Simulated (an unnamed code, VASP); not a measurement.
Two plane-wave programs on Si8Ni6Pt

```
Si Pt Ni
1.0
     0.00000    3.39706    5.59850
     5.13841    0.00000    5.59850
     5.13841    3.39706    0.00000
Si Pt Ni
8 1 6
Direct
  0.24559 0.33145 0.47202
  0.77432 0.80272 0.00076
  0.21322 0.18496 0.03313
  0.73895 0.66600 0.50740
  0.15997 0.73950 0.60339
  0.64296 0.25651 0.08638
  0.30151 0.73552 0.94484
  0.83663 0.26590 0.40972
  0.51448 0.27964 0.73187
  0.71150 0.97015 0.53485
  0.29012 0.00682 0.48726
  0.75908 0.53786 0.95623
  0.00940 0.78681 0.23694
  0.45586 0.72411 0.27489
  0.97146 0.20852 0.79049
```

Alike in both runs: task single point; functional r2SCAN; k mesh 4 × 4 × 4; occupations methfessel-paxton of order 1, width 0.1 eV; no spin polarisation.

```csv
,VASP,unnamed code
version,VASP 6.6.1,unnamed code
potentials or method,"VASP PAW PBE potentials, release 64 (Si, Pt, Ni), cutoff 580 eV",plane-wave PAW DFT
valence electrons in the cell,102,158
```

|  | VASP | unnamed code | unnamed code less VASP |
| --- | --- | --- | --- |
| rms of the force components (eV/Å) | 0.072 | 0.073 | +0.0010 |

VASP's potentials were made for PBE, not for r2SCAN. Atom by atom the forces differ by 0.008 eV/Å (rms over components). VASP's potentials hold 102 valence electrons a cell and the unnamed code's 158, so a difference there can come from the potentials and not from the codes. The unnamed code's warnings: structure snapped to symmetry.

Spin-orbit coupling is off throughout.

How long it took:

|  | VASP | unnamed code |
| --- | --- | --- |
| wall time | not given | 11 s |
| run on | 1 core | 2 threads |
| processor | Intel Xeon 8259CL | AMD EPYC 7R13 (Zen 3) |
| GPUs | none | 1 NVIDIA H100 GPU |
| launch command | `mpirun -np 1 vasp_std > vasp.out` | not recorded |

Each run was timed once on a host shared with other jobs, which can slow it. A time includes anything else that the run computed. The unnamed code was a development build.
